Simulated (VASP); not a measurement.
# Zn4PdCl8 in VASP: single point with PBEsol

Aim: the single point of Zn4PdCl8 with PBEsol.

Program: VASP 6.6.1. These are calculated values, not measurements. Logs are shortened: lines on timing, memory, paths and dates and some standing lists are left out, and cuts for length are marked.

## 1. The cell of the first run

The cell holds a slab with vacuum, 13 atoms: a = 5.233 Å, b = 11.293 Å, c = 15.764 Å, α = 90.00°, β = 90.00°, γ = 103.40°.

## 2. Single point, PBEsol

Contents of INCAR:

```
SYSTEM = Zn4PdCl8
  PREC = Accurate
  ENCUT = 400
  EDIFF = 1E-6
  ISMEAR = -1
  SIGMA = 0.02
  LREAL = .FALSE.
  LASPH = .TRUE.
  NELM = 120
  ALGO = Normal
  ISIF = 2
  LWAVE = .FALSE.
  LCHARG = .FALSE.
  GGA = PS
  NBANDS = 69
  GGA_COMPAT = .FALSE.
  NELMDL = -8
```

Contents of KPOINTS:

```
Automatic mesh
0
G
  2 1 1
  0 0 0
```

Contents of POSCAR:

```
Zn4PdCl8
1.0
    5.2325900000      0.0000000000      0.0000000000
   -2.6162950000     10.9860780000      0.0000000000
    0.0000000000      0.0000000000     15.7644170000
Zn Cl Pd
4 8 1
Direct
    0.0000000000      0.0000000000      0.0634339982
   -0.0158057283      0.3351281504      0.2113479997
    0.5542184851     -0.0612315878      0.1854927461
    0.5644427198      0.2912291356      0.3713100205
    0.8002904277      0.8136780023      0.1465723090
    0.9410447067      0.3820892224      0.0835824122
   -0.0444532911      0.4132332758      0.3437275860
    0.4872649665      0.0251255271      0.0564121084
    0.2880480514      0.9088028503      0.2976348570
    0.4260252175      0.3142013010      0.2252205711
    0.3380564663      0.2345266436      0.4793608923
    0.8590621145      0.1169359074      0.2622983140
    0.3475310843      0.1133586527      0.2654940554
```

Potentials or basis: VASP PAW PBE potentials, release 64 (Zn, Cl, Pd).

Run with:

```bash
$ cat potpaw_PBE.64/Zn/POTCAR potpaw_PBE.64/Cl/POTCAR potpaw_PBE.64/Pd/POTCAR > POTCAR
$ mpirun -np 1 vasp_std > vasp.out
```

OUTCAR:

```text
SYSTEM = Zn4PdCl8
   PREC = Accurate
   ENCUT = 400
   EDIFF = 1E-6
   ISMEAR = -1
   LREAL = .FALSE.
   LASPH = .TRUE.
   NELM = 120
   ISIF = 2
   GGA = PS
   NELMDL = -8

 ion  position               nearest neighbor table
   1  0.000  0.000  0.063-   5 2.49   8 2.50   8 2.76   3 2.98
   2  0.984  0.335  0.211-   6 2.11   7 2.28  10 2.39  12 2.53
   3  0.554  0.939  0.185-   5 2.21   9 2.23   8 2.32  12 2.56  13 2.76   1 2.98
   4  0.564  0.291  0.371-  11 2.09   7 2.23  10 2.45  13 2.66
   5  0.800  0.814  0.147-   3 2.21   1 2.49
   6  0.941  0.382  0.084-   2 2.11
   7  0.956  0.413  0.344-   4 2.23   2 2.28
   8  0.487  0.025  0.056-   3 2.32   1 2.50   1 2.76
   9  0.288  0.909  0.298-   3 2.23  13 2.31
  10  0.426  0.314  0.225-  13 2.30   2 2.39   4 2.45
  11  0.338  0.235  0.479-   4 2.09
  12  0.859  0.117  0.262-   2 2.53   3 2.56  13 2.57  13 2.67
  13  0.348  0.113  0.265-  10 2.30   9 2.31  12 2.57   4 2.66  12 2.67   3 2.76

  LATTYP: Found a base centered orthorhombic cell.
 ALAT       =     5.2325900000
 B/A-ratio  =     4.1990975788
 C/A-ratio  =     3.0127369047

  Lattice vectors:

 A1 = (   2.6162950000, -10.9860780000,   0.0000000000)
 A2 = (   2.6162950000,  10.9860780000,   0.0000000000)
 A3 = (   0.0000000000,   0.0000000000,  15.7644170000)

Analysis of symmetry for initial positions (statically):
=====================================================================
 Subroutine PRICEL returns:
 Original cell was already a primitive cell.

 Routine SETGRP: Setting up the symmetry group for a
 base centered orthorhombic supercell.

 Subroutine GETGRP returns: Found  1 space group operations
 (whereof  1 operations were pure point group operations)
 out of a pool of  8 trial point group operations.

The static configuration has the point symmetry C_1 .

Analysis of symmetry for dynamics (positions and initial velocities):
=====================================================================
 Subroutine PRICEL returns:
 Original cell was already a primitive cell.

 Routine SETGRP: Setting up the symmetry group for a
 base centered orthorhombic supercell.

 Subroutine GETGRP returns: Found  1 space group operations
 (whereof  1 operations were pure point group operations)
 out of a pool of  8 trial point group operations.

The dynamic configuration has the point symmetry C_1 .

 Subroutine INISYM returns: Found  1 space group operations
 (whereof  1 operations are pure point group operations),
[... 135 lines left out ...]
   IMIX   =      4    mixing-type and parameters
     AMIX     =   0.40;   BMIX     =  1.00
     AMIX_MAG =   1.60;   BMIX_MAG =  1.00
  volume/ion in A,a.u.               =      69.71       470.43
  Fermi-wavevector in a.u.,A,eV,Ry     =   0.820284  1.550111  9.154886  0.672865
  Thomas-Fermi vector in A             =   1.931238
   LORBIT       =      0    0 simple, 1 ext, 2 COOP (PROOUT), +10 PAW based schemes
   GGA     = PS    functional components
   LHFCALC =     F    Hartree Fock is set to
   AEXX    =    0.0000 exact exchange contribution
   IVDW    =     0    specifies the selected vdW correction
   LEPSILON=     F    determine dielectric tensor
   LRPA    =     F    only Hartree local field effects (RPA)
 non-spin polarized calculation
  energy-cutoff  :      400.00
  volume of cell :      906.23
 maximum number of plane-waves:     16493
 NGX is ok and might be reduce to    36
   NGX = 17   NGY = 37   NGZ = 51

 number of electron     114.0000004 magnetization

 Free energy of the ion-electron system (eV)
  ---------------------------------------------------
  ext. energy  EPLUGINS =         0.00000000
  ---------------------------------------------------
  free energy    TOTEN  =       -37.35648379 eV

  energy without entropy =      -37.35648354  energy(sigma->0) =      -37.35648366

 E-fermi :  -3.0964     XC(G=0):  -3.7645

 val. band max:       -3.3911306682   @ k =   0.0000   0.0000   0.0000
 cond. band min:      -2.8016511347   @ k =   0.5000   0.0000   0.0000
 fundamental gap:      0.5894795335
 Fermi energy:        -3.0963898759

 k-point     1 :       0.0000    0.0000    0.0000
  band No.  band energies     occupation
      1     -19.9167      2.00000
      2     -19.3765      2.00000
      3     -19.0937      2.00000
      4     -18.9932      2.00000
      5     -18.8595      2.00000
      6     -18.3706      2.00000
[... 61 lines left out ...]
     68       2.1617      0.00000
     69       2.2917      0.00000

 k-point     2 :       0.5000    0.0000    0.0000
  band No.  band energies     occupation
      1     -19.6928      2.00000
      2     -19.4289      2.00000
      3     -19.1346      2.00000
      4     -18.9439      2.00000
      5     -18.8604      2.00000
      6     -18.4133      2.00000
[... 61 lines left out ...]
     68       2.0061      0.00000
     69       2.5105      0.00000

------------------------ aborting loop because EDIFF is reached ----------------------------------------

  FORCE on cell =-STRESS in cart. coord.  units (eV):
  Direction    XX          YY          ZZ          XY          YZ          ZX
  --------------------------------------------------------------------------------------
  -------------------------------------------------------------------------------------
  Total       -3.6015971     -0.4684091     -0.2172418      0.1280189      0.0085095     -0.0641615
  in kB       -6.3674920     -0.8281302     -0.3840755      0.2263327      0.0150446     -0.1134351
  external PRESSURE =      -2.5265659 kB  Pullay stress =       0.0000000 kB

 VOLUME and BASIS-vectors are now :
 -----------------------------------------------------------------------------
  energy-cutoff  :      400.00
  volume of cell :      906.23
      direct lattice vectors                 reciprocal lattice vectors
     5.232590000  0.000000000  0.000000000     0.191109947  0.045512147  0.000000000
    -2.616295000 10.986078000  0.000000000     0.000000000  0.091024295  0.000000000
     0.000000000  0.000000000 15.764417000     0.000000000  0.000000000  0.063433998

 POSITION                                       TOTAL-FORCE (eV/Angst)
 -----------------------------------------------------------------------------------
      0.00000      0.00000      1.00000        -0.026697      0.027131      0.002131
      4.27309      3.68174      3.33178        -0.019582     -0.003672     -0.009743
      0.44390     10.31338      2.92418        -0.014915     -0.000960     -0.022559
      2.19156      3.19947      5.85349         0.003413     -0.008897     -0.016949
      2.05877      8.93913      2.31063         0.007125     -0.014849     -0.004608
      3.92444      4.19766      1.31763         0.024081     -0.012239     -0.010587
      3.91884      4.53981      5.41867         0.010216      0.020916      0.008756
      2.48392      0.27603      0.88930         0.007647     -0.011000      0.000213
     -0.87046      9.98418      4.69204        -0.004479      0.002787      0.008154
      1.40717      3.45184      3.55047         0.028087     -0.000124     -0.010058
      1.15532      2.57653      7.55684        -0.022084     -0.010213      0.035300
      4.18918      1.28467      4.13498        -0.006799      0.014453      0.014878
      1.52191      1.24537      4.18536         0.013989     -0.003336      0.005073
 -----------------------------------------------------------------------------------
    total drift:                                0.000532     -0.002166     -0.003005

  FREE ENERGIE OF THE ION-ELECTRON SYSTEM (eV)
  ---------------------------------------------------
  free  energy   TOTEN  =       -37.3564837900 eV

  energy  without entropy=      -37.3564835395  energy(sigma->0) =      -37.35648366
```

OSZICAR:

```text
N       E                     dE             d eps       ncg     rms          rms(c)
DAV:   1     0.829045526922E+03    0.82905E+03   -0.38872E+04   284   0.111E+03
DAV:   2     0.949829709980E+02   -0.73406E+03   -0.70863E+03   363   0.273E+02
DAV:   3    -0.346008370878E+02   -0.12958E+03   -0.12850E+03   304   0.117E+02
[... 23 lines left out ...]
DAV:  27    -0.373564754986E+02   -0.98407E-05   -0.67973E-07   195   0.487E-03    0.927E-04
DAV:  28    -0.373564788896E+02   -0.33910E-05   -0.34379E-07   200   0.195E-03    0.879E-04
DAV:  29    -0.373564817377E+02   -0.28482E-05   -0.22558E-07   195   0.182E-03    0.666E-04
DAV:  30    -0.373564833448E+02   -0.16071E-05   -0.19437E-07   200   0.155E-03    0.288E-04
DAV:  31    -0.373564837900E+02   -0.44515E-06   -0.64397E-08   200   0.935E-04
   1 F= -.37356484E+02 E0= -.37356484E+02  d E =-.250489E-06
```

stdout:

```text
POSCAR found type information on POSCAR ZnClPd
 POSCAR found :  3 types and      13 ions
 scaLAPACK will be used
 -----------------------------------------------------------------------------
|                                                                             |
|                                                                             |
|     You enforced a specific xc type in the INCAR file but a different       |
[... 21 lines left out ...]
|                                                                             |
 -----------------------------------------------------------------------------

 POSCAR, INCAR and KPOINTS ok, starting setup
 FFT: planning ... GRIDC
 FFT: planning ... GRID_SOFT
 FFT: planning ... GRID
 WAVECAR not read
 entering main loop
```

Run time: 4.8 min. Hardware: 1 thread of Intel Xeon 8259CL, shared host; peak memory 0.66 GiB.

Results:

```
Free energy            : -37.3565 eV
Largest force          : 0.043 eV/Å
Band gap on the k mesh : zero (bands 57 and 58 overlap by 0.59 eV)
```

Forces in eV/Å, atoms in the order of the input:
```
Zn  -0.027  0.027  0.002
Zn  -0.020 -0.004 -0.010
Zn  -0.015 -0.001 -0.023
Zn   0.003 -0.009 -0.017
Cl   0.007 -0.015 -0.005
Cl   0.024 -0.012 -0.011
Cl   0.010  0.021  0.009
Cl   0.008 -0.011  0.000
Cl  -0.004  0.003  0.008
Cl   0.028  0.000 -0.010
Cl  -0.022 -0.010  0.035
Cl  -0.007  0.014  0.015
Pd   0.014 -0.003  0.005
```

Levels at points of the mesh, in eV from the Fermi level:
| k point | band 54 | band 55 | band 56 | band 57 | band 58 | band 59 | band 60 | band 61 |
| --- | --- | --- | --- | --- | --- | --- | --- | --- |
| (0.00, 0.00, 0.00) | -1.87 | -1.65 | -1.59 | -1.30 | -0.29 | 2.27 | 2.63 | 2.98 |
| (0.50, 0.00, 0.00) | -1.66 | -1.59 | -1.49 | 0.29 | 1.52 | 2.38 | 2.81 | 3.35 |

Caveat: the k points lie up to 0.62 Å⁻¹ apart, too coarse for converged energies and pressures of a metal; there is no dipole correction, which matters where the two faces differ; the PAW data sets were made with another functional, which shifts forces and pressure a little.

The gap in the log of VASP goes by the Fermi energy; the results here count the filled bands.